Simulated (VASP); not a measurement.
# CsI (Pm-3m) in VASP: settings compared

Aim: see how the results for CsI move with the level of theory and the settings. Levels: BLYP, PBEsol. Tasks: single point.

Everything below comes from runs of VASP 6.6.1. Logs are shortened: lines on timing, memory, paths and dates and some standing lists are left out, and cuts for length are marked.

**1. The cell of the first run**

It takes space group Pm-3m (No. 221, cubic). Conventional cell: a = 4.473 Å, b = 4.473 Å, c = 4.473 Å, α = 90.00°, β = 90.00°, γ = 90.00°. Cs (site symmetry m-3m) has 8 I at 3.87 Å and 6 Cs at 4.47 Å within 5.1 Å. I (site symmetry m-3m) has 8 Cs at 3.87 Å and 6 I at 4.47 Å within 5.1 Å.

**2. Single point, BLYP**

File INCAR:

```
PREC     = Accurate       # precision mode
ENCUT    = 500            # plane-wave cutoff, eV
EDIFF    = 1E-6           # SCF threshold, eV
ISMEAR   = -1             # smearing method
SIGMA    = 0.05           # smearing width, eV
LREAL    = False          # projectors in reciprocal space
LASPH    = True           # aspherical terms in the spheres
NELM     = 120            # most SCF steps
ALGO     = Normal         # electronic algorithm
ISIF     = 2              # what is computed and relaxed
LWAVE    = False          # write WAVECAR
LCHARG   = True           # write CHGCAR
GGA      = B5             # functional
ALDAX    = 1.0          
AGGAX    = 1.0          
AGGAC    = 1.0          
ALDAC    = 0.0          
LELF     = True           # ELF
LVHAR    = True         
NBANDS   = 15             # bands
GGA_COMPAT= False
```

File KPOINTS:

```
regular mesh
0
Gamma
  6 6 6
```

File POSCAR:

```
CsI
1.0
    4.4734758827      0.0000000000      0.0000000000
    0.0000000000      4.4734758827      0.0000000000
    0.0000000000      0.0000000000      4.4734758827
Cs I
1 1
Direct
    0.0000000000      0.0000000000      0.0000000000
    0.5000000000      0.5000000000      0.5000000000
```

Potentials or basis: VASP PAW PBE potentials, release 64 (Cs_sv, I).

On the command line:

```sh
cat potpaw_PBE.64/Cs_sv/POTCAR potpaw_PBE.64/I/POTCAR > POTCAR
mpirun -np 1 vasp_std > vasp.out
```

OUTCAR:

```text
PREC = Accurate
   ENCUT = 500
   EDIFF = 1E-6
   ISMEAR = -1
   LREAL = False
   LASPH = True
   NELM = 120
   ISIF = 2
   GGA = B5

 ion  position               nearest neighbor table
   1  0.000  0.000  0.000-
   2  0.500  0.500  0.500-

  LATTYP: Found a simple cubic cell.
 ALAT       =     4.4734758827

  Lattice vectors:

 A1 = (   4.4734758827,   0.0000000000,   0.0000000000)
 A2 = (   0.0000000000,   4.4734758827,   0.0000000000)
 A3 = (   0.0000000000,   0.0000000000,   4.4734758827)

Analysis of symmetry for initial positions (statically):
=====================================================================
 Subroutine PRICEL returns:
 Original cell was already a primitive cell.

 Routine SETGRP: Setting up the symmetry group for a
 simple cubic supercell.

 Subroutine GETGRP returns: Found 48 space group operations
 (whereof 48 operations were pure point group operations)
 out of a pool of 48 trial point group operations.

The static configuration has the point symmetry O_h .

Analysis of symmetry for dynamics (positions and initial velocities):
=====================================================================
 Subroutine PRICEL returns:
 Original cell was already a primitive cell.

 Routine SETGRP: Setting up the symmetry group for a
 simple cubic supercell.

 Subroutine GETGRP returns: Found 48 space group operations
 (whereof 48 operations were pure point group operations)
 out of a pool of 48 trial point group operations.

The dynamic configuration has the point symmetry O_h .

 Subroutine INISYM returns: Found 48 space group operations
 (whereof 48 operations are pure point group operations),
 and found     1 'primitive' translations

----------------------------------------------------------------------------------------

                                     Primitive cell

  volume of cell :      89.5231

  direct lattice vectors                    reciprocal lattice vectors
     4.473475883  0.000000000  0.000000000     0.223539821  0.000000000  0.000000000
     0.000000000  4.473475883  0.000000000     0.000000000  0.223539821  0.000000000
     0.000000000  0.000000000  4.473475883     0.000000000  0.000000000  0.223539821

  length of vectors
     4.473475883  4.473475883  4.473475883     0.223539821  0.223539821  0.223539821

  position of ions in fractional coordinates (direct lattice)
     0.000000000  0.000000000  0.000000000
     0.500000000  0.500000000  0.500000000

  ion indices of the primitive-cell ions
   primitive index   ion index
                 1           1
                 2           2

----------------------------------------------------------------------------------------

 KPOINTS: regular mesh

Automatic generation of k-mesh.
 Grid dimensions read from file:
 generate k-points for:    6    6    6

 Generating k-lattice:

  Cartesian coordinates                     Fractional coordinates (reciprocal lattice)
     0.037256637  0.000000000  0.000000000     0.166666667  0.000000000  0.000000000
     0.000000000  0.037256637  0.000000000     0.000000000  0.166666667  0.000000000
     0.000000000  0.000000000  0.037256637     0.000000000  0.000000000  0.166666667

  Length of vectors
     0.037256637  0.037256637  0.037256637

  Shift w.r.t. Gamma in fractional coordinates (k-lattice)
     0.000000000  0.000000000  0.000000000

 Subroutine IBZKPT returns following result:
 ===========================================

 Found     20 irreducible k-points:

 Following reciprocal coordinates:
            Coordinates               Weight
  0.000000  0.000000  0.000000      1.000000
  0.166667  0.000000  0.000000      6.000000
  0.333333  0.000000  0.000000      6.000000
  0.500000  0.000000  0.000000      3.000000
  0.166667  0.166667  0.000000     12.000000
  0.333333  0.166667  0.000000     24.000000
[... 12 lines left out ...]
  0.500000  0.500000  0.333333      6.000000
  0.500000  0.500000  0.500000      1.000000
   k-points           NKPTS =     20   k-points in BZ     NKDIM =     20   number of bands    NBANDS=     15
   number of dos      NEDOS =    301   number of ions     NIONS =      2
   total plane-waves  NPLWV =  46656
   dimension x,y,z NGX =    36 NGY =   36 NGZ =   36
   dimension x,y,z NGXF=    72 NGYF=   72 NGZF=   72
   ions per type =               1   1
   NGX,Y,Z   is equivalent  to a cutoff of  13.38, 13.38, 13.38 a.u.
   NGXF,Y,Z  is equivalent  to a cutoff of  26.76, 26.76, 26.76 a.u.
 SYSTEM =  unknown system
   PREC   = accura    normal or accurate (medium, high low for compatibility)
   ISTART =      0    job   : 0-new  1-cont  2-samecut
   ICHARG =      2    charge: 1-file 2-atom 10-const
   ISPIN  =      1    spin polarized calculation?
   LNONCOLLINEAR =      F non collinear calculations
   LSORBIT =      F    spin-orbit coupling
   LASPH  =      T    aspherical Exc in radial PAW
   ENCUT  =  500.0 eV  36.75 Ry    6.06 a.u.   8.16  8.16  8.16*2*pi/ulx,y,z
   NELM   =    120;   NELMIN=  2; NELMDL= -5     # of ELM steps
   EDIFF  = 0.1E-05   stopping-criterion for ELM
   LREAL  =      F    real-space projection
   EDIFFG = 0.1E-04   stopping-criterion for IOM
   NSW    =      0    number of steps for IOM
   IBRION =     -1    ionic relax: 0-MD 1-quasi-New 2-CG
   NFREE  =      0    steps in history (QN), initial steepest desc. (CG)
   ISIF   =      2    stress and relaxation
   ISYM   =      2    0-nonsym 1-usesym 2-fastsym
   POTIM  = 0.5000    time-step for ionic-motion
   TEBEG  =    0.0;   TEEND  =   0.0 temperature during run
   PSTRESS=    0.0 pullay stress
   NELECT =      16.0000    total number of electrons
   NUPDOWN=      -1.0000    fix difference up-down
   EMIN   =  10.00;   EMAX   =-10.00  energy-range for DOS
   EFERMI =   0.00;   METHOD = LEGACY
   ISMEAR =    -1;   SIGMA  =   0.05  broadening in eV -4-tet -1-fermi 0-gaus
   EFERMI_NEDOS =   21; number of points for ismear=-14 and -15
   IALGO  =     38    algorithm
   IMIX   =      4    mixing-type and parameters
     AMIX     =   0.40;   BMIX     =  1.00
     AMIX_MAG =   1.60;   BMIX_MAG =  1.00
  volume/ion in A,a.u.               =      44.76       302.07
  Fermi-wavevector in a.u.,A,eV,Ry     =   0.922153  1.742617 11.569938  0.850366
  Thomas-Fermi vector in A             =   2.047649
   LORBIT       =      0    0 simple, 1 ext, 2 COOP (PROOUT), +10 PAW based schemes
   GGA     = B5    functional components
   LHFCALC =     F    Hartree Fock is set to
   AEXX    =    0.0000 exact exchange contribution
   IVDW    =     0    specifies the selected vdW correction
   LEPSILON=     F    determine dielectric tensor
   LRPA    =     F    only Hartree local field effects (RPA)
 non-spin polarized calculation
  energy-cutoff  :      500.00
  volume of cell :       89.52
 maximum number of plane-waves:      2301
 NGX is ok and might be reduce to    36
   NGX = 17   NGY = 17   NGZ = 17

 number of electron      15.9999997 magnetization

 Free energy of the ion-electron system (eV)
  ---------------------------------------------------
  ext. energy  EPLUGINS =         0.00000000
  ---------------------------------------------------
  free energy    TOTEN  =        -4.71639551 eV

  energy without entropy =       -4.71639551  energy(sigma->0) =       -4.71639551

 E-fermi :   2.6946     XC(G=0):  -7.5984

 val. band max:        1.5831549162   @ k =   0.5000   0.5000   0.0000
 cond. band min:       5.7256025287   @ k =   0.0000   0.0000   0.0000
 fundamental gap:      4.1424476125
 Fermi energy:         2.6945957796

 k-point     1 :       0.0000    0.0000    0.0000
  band No.  band energies     occupation
      1     -18.7677      2.00000
      2      -9.1668      2.00000
      3      -5.4866      2.00000
      4      -5.4866      2.00000
      5      -5.4866      2.00000
      6       1.5126      2.00000
      7       1.5126      2.00000
      8       1.5126      2.00000
      9       5.7256      0.00000
     10       5.7256      0.00000
     11       5.7887      0.00000
     12       9.4163      0.00000
     13       9.4163      0.00000
     14       9.4163      0.00000
     15      11.9906      0.00000

 k-point     2 :       0.1667    0.0000    0.0000
  band No.  band energies     occupation
      1     -18.7596      2.00000
      2      -9.1741      2.00000
      3      -5.5274      2.00000
      4      -5.4669      2.00000
      5      -5.4669      2.00000
      6       0.9994      2.00000
      7       1.4621      2.00000
      8       1.4621      2.00000
      9       5.8980      0.00000
     10       6.2622      0.00000
     11       6.5274      0.00000
     12       9.3545      0.00000
     13       9.3545      0.00000
     14       9.5479      0.00000
     15      10.7570      0.00000

 k-point     3 :       0.3333    0.0000    0.0000
  band No.  band energies     occupation
      1     -18.7432      2.00000
      2      -9.1921      2.00000
      3      -5.5918      2.00000
      4      -5.4266      2.00000
      5      -5.4266      2.00000
      6       0.2258      2.00000
      7       1.3583      2.00000
      8       1.3583      2.00000
      9       6.3716      0.00000
     10       7.5487      0.00000
     11       7.9029      0.00000
     12       9.2473      0.00000
     13       9.4340      0.00000
     14       9.4340      0.00000
     15       9.8767      0.00000
[... 271 lines left out ...]
 k-point    19 :       0.5000    0.5000    0.3333
  band No.  band energies     occupation
      1     -18.6858      2.00000
      2      -8.8804      2.00000
      3      -5.8164      2.00000
      4      -5.8164      2.00000
      5      -5.6797      2.00000
      6       0.2743      2.00000
      7       0.2743      2.00000
      8       0.4282      2.00000
      9       7.8922      0.00000
     10       8.4594      0.00000
     11       8.4594      0.00000
     12       8.9356      0.00000
     13      10.5601      0.00000
     14      10.5601      0.00000
     15      11.5351      0.00000

 k-point    20 :       0.5000    0.5000    0.5000
  band No.  band energies     occupation
      1     -18.6790      2.00000
      2      -8.8478      2.00000
      3      -5.7793      2.00000
      4      -5.7793      2.00000
      5      -5.7793      2.00000
      6       0.1376      2.00000
      7       0.1376      2.00000
      8       0.1376      2.00000
      9       9.0925      0.00000
     10       9.0925      0.00000
     11       9.0925      0.00000
     12       9.7315      0.00000
     13       9.7315      0.00000
     14       9.7315      0.00000
     15      11.5812      0.00000

------------------------ aborting loop because EDIFF is reached ----------------------------------------

  FORCE on cell =-STRESS in cart. coord.  units (eV):
  Direction    XX          YY          ZZ          XY          YZ          ZX
  --------------------------------------------------------------------------------------
  -------------------------------------------------------------------------------------
  Total        1.8212676      1.8212676      1.8212676     -0.0000000      0.0000000      0.0000000
  in kB       32.5948534     32.5948534     32.5948534     -0.0000000      0.0000000      0.0000000
  external PRESSURE =      32.5948534 kB  Pullay stress =       0.0000000 kB

 VOLUME and BASIS-vectors are now :
 -----------------------------------------------------------------------------
  energy-cutoff  :      500.00
  volume of cell :       89.52
      direct lattice vectors                 reciprocal lattice vectors
     4.473475883  0.000000000  0.000000000     0.223539821  0.000000000  0.000000000
     0.000000000  4.473475883  0.000000000     0.000000000  0.223539821  0.000000000
     0.000000000  0.000000000  4.473475883     0.000000000  0.000000000  0.223539821

 POSITION                                       TOTAL-FORCE (eV/Angst)
 -----------------------------------------------------------------------------------
      0.00000      0.00000      0.00000         0.000000      0.000000      0.000000
      2.23674      2.23674      2.23674         0.000000      0.000000      0.000000
 -----------------------------------------------------------------------------------
    total drift:                                0.000000      0.000000      0.000000

  FREE ENERGIE OF THE ION-ELECTRON SYSTEM (eV)
  ---------------------------------------------------
  free  energy   TOTEN  =        -4.7163955073 eV

  energy  without entropy=       -4.7163955073  energy(sigma->0) =       -4.71639551
```

Wall time 39 s (1 thread of Intel Xeon 8259CL, shared host); peak memory 0.21 GiB.

Results:

* Free energy: -4.7164 eV
* Pressure: 3.3 GPa
* Band gap on the k mesh: 4.14 eV (least direct gap 4.21 eV)

Levels at points of the mesh, in eV from the valence-band top:
```csv
k point,band 6,band 7,band 8,band 9,band 10,band 11
"(0.00, 0.00, 0.00)",-0.07,-0.07,-0.07,4.14,4.14,4.21
"(0.50, 0.00, 0.00)",-1.68,-0.28,-0.28,5.19,6.90,6.91
"(0.50, 0.50, 0.00)",-0.88,-0.88,0.00,4.30,5.01,6.11
"(0.50, 0.50, 0.50)",-1.45,-1.45,-1.45,7.51,7.51,7.51
```

Caveat: the cell stands under pressure; the PAW data sets were made with another functional, which shifts forces and pressure a little; spin-orbit coupling is left out, which moves the levels of the heavy elements. Expect the measured gap to be larger: semilocal functionals such as BLYP lack the derivative discontinuity.

**3. Single point, PBEsol**

File INCAR:

```
SYSTEM = CsI
ALGO = Normal ; EDIFF = 1E-6
ENCUT = 500 ; GGA = PS
GGA_COMPAT = .FALSE. ; ISIF = 2
ISMEAR = -1 ; LASPH = .TRUE.
LCHARG = .FALSE. ; LREAL = .FALSE.
LWAVE = .FALSE. ; NBANDS = 15
NELM = 120 ; PREC = Accurate
SIGMA = 0.05
```

File KPOINTS:

```
k-points
0
G
  6 6 6
  0 0 0
```

POSCAR is that of step 2.

Potentials or basis: VASP PAW PBE potentials, release 64 (Cs_sv, I).

On the command line:

```sh
cat potpaw_PBE.64/Cs_sv/POTCAR potpaw_PBE.64/I/POTCAR > POTCAR
mpirun -np 1 vasp_std > vasp.out
```

Run time: 24 s. Hardware: 1 thread of Intel Xeon 8259CL, shared host; peak memory 0.21 GiB.

The run converged. Its results:

```
Free energy            : -5.7719 eV
Pressure               : 0.4 GPa
Band gap on the k mesh : 3.91 eV (least direct gap 3.99 eV)
```

Levels at points of the mesh, in eV from the valence-band top:
```
           k point  band 4  band 5  band 6  band 7  band 8  band 9  band 10  band 11  band 12  band 13
(0.00, 0.00, 0.00)   -6.97   -6.97   -0.08   -0.08   -0.08    3.91     3.97     3.97     7.87     7.87
(0.50, 0.00, 0.00)   -6.88   -6.88   -1.76   -0.29   -0.29    5.07     6.61     6.66     6.92     8.07
(0.50, 0.50, 0.00)   -7.42   -6.83   -0.92   -0.92    0.00    4.11     4.83     6.04     6.04     9.85
(0.50, 0.50, 0.50)   -7.27   -7.27   -1.50   -1.50   -1.50    7.26     7.26     7.26     8.11     8.11
```

Caveat: the PAW data sets were made with another functional, which shifts forces and pressure a little; spin-orbit coupling is left out, which moves the levels of the heavy elements. Expect the measured gap to be larger: semilocal functionals such as PBEsol lack the derivative discontinuity.
